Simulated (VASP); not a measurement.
# H2 in VASP: notebook

The runs below take H2 through single point, with r2SCANh, r2SCAN50.

Everything below comes from runs of VASP 6.6.1. Logs are shortened: lines on timing, memory, paths and dates and some standing lists are left out, and cuts for length are marked.

## (1) The cell of the first run

The cell holds a molecule in a box, 2 atoms: a = 12.000 Å, b = 12.300 Å, c = 12.600 Å, α = 90.00°, β = 90.00°, γ = 90.00°.

## (2) Single point, r2SCANh

Input file POSCAR:

```
H
1.0
   12.0000000000      0.0000000000      0.0000000000
    0.0000000000     12.3000000000      0.0000000000
    0.0000000000      0.0000000000     12.6000000000
H
2
Direct
    0.5000000000      0.5000000000      0.4705755676
    0.5000000000      0.5000000000      0.5294244324
```

Input file INCAR.step1:

```
SYSTEM = H
PREC     = Accurate       ! precision mode
ENCUT    = 520            ! plane-wave cutoff, eV
EDIFF    = 1E-5           ! SCF threshold, eV
ISMEAR   = -1             ! smearing method
SIGMA    = 0.01           ! smearing width, eV
LREAL    = .False.        ! projectors in reciprocal space
LASPH    = .True.         ! aspherical terms in the spheres
NELM     = 100            ! most SCF steps
ALGO     = Normal         ! electronic algorithm
ISIF     = 2              ! what is computed and relaxed
LWAVE    = .True.         ! write WAVECAR
LCHARG   = .False.        ! write CHGCAR
GGA      = PE             ! functional
NBANDS   = 8              ! bands
```

Input file INCAR.step2:

```
SYSTEM = H
PREC     = Accurate       ! precision mode
ENCUT    = 520            ! plane-wave cutoff, eV
EDIFF    = 1E-6           ! SCF threshold, eV
ISMEAR   = -1             ! smearing method
SIGMA    = 0.01           ! smearing width, eV
LREAL    = .False.        ! projectors in reciprocal space
LASPH    = .True.         ! aspherical terms in the spheres
NELM     = 100            ! most SCF steps
ALGO     = Normal         ! electronic algorithm
ISIF     = 2              ! what is computed and relaxed
LWAVE    = .False.        ! write WAVECAR
LCHARG   = .False.        ! write CHGCAR
METAGGA  = R2SCAN         ! meta-GGA
LHFCALC  = .True.         ! exact exchange
AEXX     = 0.1            ! exact-exchange fraction
LMIXTAU  = .True.       
PRECFOCK = Normal       
ISTART   = 1            
NBANDS   = 8              ! bands
```

Input file KPOINTS:

```
regular mesh
0
Gamma
  1 1 1
  0 0 0
```

Potentials or basis: VASP PAW PBE potentials, release 64 (H).

Started as:

```console
$ cat potpaw_PBE.64/H/POTCAR > POTCAR
$ cp INCAR.step1 INCAR
$ mpirun -np 1 vasp_gam > vasp.out
$ cp INCAR.step2 INCAR
$ mpirun -np 1 vasp_gam > vasp.out
```

OUTCAR:

```text
SYSTEM = H
   PREC = Accurate
   ENCUT = 520
   EDIFF = 1E-6
   ISMEAR = -1
   LREAL = .False.
   LASPH = .True.
   NELM = 100
   ISIF = 2
   METAGGA = R2SCAN
   LHFCALC = .True.
   AEXX = 0.1
   PRECFOCK = Normal
   ISTART = 1

 ion  position               nearest neighbor table
   1  0.500  0.500  0.471-   2 0.74
   2  0.500  0.500  0.529-   1 0.74

  LATTYP: Found a simple orthorhombic cell.
 ALAT       =    12.0000000000
 B/A-ratio  =     1.0250000000
 C/A-ratio  =     1.0500000000

  Lattice vectors:

 A1 = (  12.0000000000,   0.0000000000,   0.0000000000)
 A2 = (   0.0000000000,  12.3000000000,   0.0000000000)
 A3 = (   0.0000000000,   0.0000000000,  12.6000000000)

Analysis of symmetry for initial positions (statically):
=====================================================================
 Subroutine PRICEL returns:
 Original cell was already a primitive cell.

 Routine SETGRP: Setting up the symmetry group for a
 simple orthorhombic supercell.

 Subroutine GETGRP returns: Found  8 space group operations
 (whereof  8 operations were pure point group operations)
 out of a pool of  8 trial point group operations.

The static configuration has the point symmetry D_2h.

Analysis of symmetry for dynamics (positions and initial velocities):
=====================================================================
 Subroutine PRICEL returns:
 Original cell was already a primitive cell.

 Routine SETGRP: Setting up the symmetry group for a
 simple orthorhombic supercell.

 Subroutine GETGRP returns: Found  8 space group operations
 (whereof  8 operations were pure point group operations)
 out of a pool of  8 trial point group operations.

The dynamic configuration has the point symmetry D_2h.

 Subroutine INISYM returns: Found  8 space group operations
 (whereof  8 operations are pure point group operations),
 and found     1 'primitive' translations

----------------------------------------------------------------------------------------

                                     Primitive cell

  volume of cell :    1859.7600

  direct lattice vectors                    reciprocal lattice vectors
    12.000000000  0.000000000  0.000000000     0.083333333  0.000000000  0.000000000
     0.000000000 12.300000000  0.000000000     0.000000000  0.081300813  0.000000000
     0.000000000  0.000000000 12.600000000     0.000000000  0.000000000  0.079365079

  length of vectors
    12.000000000 12.300000000 12.600000000     0.083333333  0.081300813  0.079365079

  position of ions in fractional coordinates (direct lattice)
     0.500000000  0.500000000  0.470575568
     0.500000000  0.500000000  0.529424432

  ion indices of the primitive-cell ions
   primitive index   ion index
                 1           1
                 2           2

----------------------------------------------------------------------------------------

 KPOINTS: regular mesh

Automatic generation of k-mesh.
 Grid dimensions read from file:
 generate k-points for:    1    1    1

 Generating k-lattice:

  Cartesian coordinates                     Fractional coordinates (reciprocal lattice)
     0.083333333  0.000000000  0.000000000     1.000000000  0.000000000  0.000000000
     0.000000000  0.081300813  0.000000000     0.000000000  1.000000000  0.000000000
     0.000000000  0.000000000  0.079365079     0.000000000  0.000000000  1.000000000

  Length of vectors
     0.083333333  0.081300813  0.079365079

  Shift w.r.t. Gamma in fractional coordinates (k-lattice)
     0.000000000  0.000000000  0.000000000

 Subroutine IBZKPT returns following result:
 ===========================================

 Found      1 irreducible k-points:

 Following reciprocal coordinates:
            Coordinates               Weight
  0.000000  0.000000  0.000000      1.000000
   k-points           NKPTS =      1   k-points in BZ     NKDIM =      1   number of bands    NBANDS=      8
   number of dos      NEDOS =    301   number of ions     NIONS =      2
   total plane-waves  NPLWV = 829440
   dimension x,y,z NGX =    90 NGY =   96 NGZ =   96
   dimension x,y,z NGXF=   180 NGYF=  192 NGZF=  192
   ions per type =               2
   NGX,Y,Z   is equivalent  to a cutoff of  12.47, 12.98, 12.67 a.u.
   NGXF,Y,Z  is equivalent  to a cutoff of  24.94, 25.95, 25.33 a.u.
 SYSTEM =  H
   PREC   = accura    normal or accurate (medium, high low for compatibility)
   ISTART =      1    job   : 0-new  1-cont  2-samecut
   ICHARG =      0    charge: 1-file 2-atom 10-const
   ISPIN  =      1    spin polarized calculation?
   LNONCOLLINEAR =      F non collinear calculations
   LSORBIT =      F    spin-orbit coupling
   LASPH  =      T    aspherical Exc in radial PAW
   ENCUT  =  520.0 eV  38.22 Ry    6.18 a.u.  22.31 22.87 23.43*2*pi/ulx,y,z
   NELM   =    100;   NELMIN=  2; NELMDL=  0     # of ELM steps
   EDIFF  = 0.1E-05   stopping-criterion for ELM
   LREAL  =      F    real-space projection
   EDIFFG = 0.1E-04   stopping-criterion for IOM
   NSW    =      0    number of steps for IOM
   IBRION =     -1    ionic relax: 0-MD 1-quasi-New 2-CG
   NFREE  =      0    steps in history (QN), initial steepest desc. (CG)
   ISIF   =      2    stress and relaxation
   ISYM   =      3    0-nonsym 1-usesym 2-fastsym
   POTIM  = 0.5000    time-step for ionic-motion
   TEBEG  =    0.0;   TEEND  =   0.0 temperature during run
   PSTRESS=    0.0 pullay stress
   NELECT =       2.0000    total number of electrons
   NUPDOWN=      -1.0000    fix difference up-down
   EMIN   =  10.00;   EMAX   =-10.00  energy-range for DOS
   EFERMI =   0.00;   METHOD = LEGACY
   ISMEAR =    -1;   SIGMA  =   0.01  broadening in eV -4-tet -1-fermi 0-gaus
   EFERMI_NEDOS =   21; number of points for ismear=-14 and -15
   IALGO  =     38    algorithm
   IMIX   =      1    mixing-type and parameters
     AMIX     =   0.40;   BMIX     =  1.00
     AMIX_MAG =   1.60;   BMIX_MAG =  1.00
  volume/ion in A,a.u.               =     929.88      6275.14
  Fermi-wavevector in a.u.,A,eV,Ry     =   0.167726  0.316955  0.382757  0.028132
  Thomas-Fermi vector in A             =   0.873280
   LORBIT       =      0    0 simple, 1 ext, 2 COOP (PROOUT), +10 PAW based schemes
   METAGGA = R2SCAN    functional components
   LHFCALC =     T    Hartree Fock is set to
   PRECFOCK=normal    Normal, Fast or Accurate (Low or Medium for compatibility)
   ENCUT4O =  -1.0   cutoff for four orbital integrals eV
   NKREDX  =     1    reduce k-point grid by
   NKREDY  =     1    reduce k-point grid by
   NKREDZ  =     1    reduce k-point grid by
   AEXX    =    0.1000 exact exchange contribution
   HFSCREEN=    0.0000 screening length (either q_TF or 0.3 A-1)
   HFSCREENC=   0.0000 screening length for correlation (either q_TF or 0.3 A-1)
   ENCUTFOCK=  -1.0 apply spherical cutoff to Coloumb kernel
   IVDW    =     0    specifies the selected vdW correction
   LEPSILON=     F    determine dielectric tensor
   LRPA    =     F    only Hartree local field effects (RPA)
 non-spin polarized calculation
  energy-cutoff  :      520.00
  volume of cell :     1859.76
 maximum number of plane-waves:     25042
 NGX is ok and might be reduce to    90

 number of electron       2.0000000 magnetization

 Free energy of the ion-electron system (eV)
  ---------------------------------------------------
  ext. energy  EPLUGINS =         0.00000000
  ---------------------------------------------------
  free energy    TOTEN  =        -7.42830355 eV

  energy without entropy =       -7.42830355  energy(sigma->0) =       -7.42830355

 E-fermi : -11.1442     XC(G=0):  -0.1131

 val. band max:      -11.3909628428   @ k =   0.0000   0.0000   0.0000
 cond. band min:      -0.0209607772   @ k =   0.0000   0.0000   0.0000
 fundamental gap:     11.3700020656
 Fermi energy:       -11.1442386437

 k-point     1 :       0.0000    0.0000    0.0000
  band No.  band energies     occupation
      1     -11.3910      2.00000
      2      -0.0210      0.00000
      3       0.8201      0.00000
      4       0.9188      0.00000
      5       0.9391      0.00000
      6       0.9672      0.00000
      7       0.9882      0.00000
      8       1.1179      0.00000

------------------------ aborting loop because EDIFF is reached ----------------------------------------

  FORCE on cell =-STRESS in cart. coord.  units (eV):
  Direction    XX          YY          ZZ          XY          YZ          ZX
  --------------------------------------------------------------------------------------
  -------------------------------------------------------------------------------------
  Total       -0.0300220     -0.0304098     -0.0667306      0.0000000      0.0000000      0.0000000
  in kB       -0.0258638     -0.0261980     -0.0574882      0.0000000      0.0000000      0.0000000
  external PRESSURE =      -0.0365167 kB  Pullay stress =       0.0000000 kB

 VOLUME and BASIS-vectors are now :
 -----------------------------------------------------------------------------
  energy-cutoff  :      520.00
  volume of cell :     1859.76
      direct lattice vectors                 reciprocal lattice vectors
    12.000000000  0.000000000  0.000000000     0.083333333  0.000000000  0.000000000
     0.000000000 12.300000000  0.000000000     0.000000000  0.081300813  0.000000000
     0.000000000  0.000000000 12.600000000     0.000000000  0.000000000  0.079365079

 POSITION                                       TOTAL-FORCE (eV/Angst)
 -----------------------------------------------------------------------------------
      6.00000      6.15000      5.92925        -0.000000     -0.000000      0.041342
      6.00000      6.15000      6.67075         0.000000      0.000000     -0.041342
 -----------------------------------------------------------------------------------
    total drift:                               -0.000000      0.000000     -0.000000

  FREE ENERGIE OF THE ION-ELECTRON SYSTEM (eV)
  ---------------------------------------------------
  free  energy   TOTEN  =        -7.4283035549 eV

  energy  without entropy=       -7.4283035549  energy(sigma->0) =       -7.42830355
```

Wall time 6.3 min (1 thread of Intel Xeon Platinum 8259CL at 2.50GHz (Skylake/Cascade Lake), shared host); peak memory 1.5 GiB.

Results:

```
Free energy                     : -7.4283 eV
Largest force                   : 0.041 eV/Å
Gap between the frontier levels : 11.37 eV
```

Forces in eV/Å, atoms in the order of the input:
```
H    0.000  0.000  0.041
H    0.000  0.000 -0.041
```

Levels at points of the mesh, in eV from the valence-band top:
```
           k point  band 1  band 2  band 3  band 4  band 5  band 6
(0.00, 0.00, 0.00)    0.00   11.37   12.21   12.31   12.33   12.36
```

Caveat: the PAW data sets were made with another functional, which shifts forces and pressure a little.

[end of part 1 of 2]
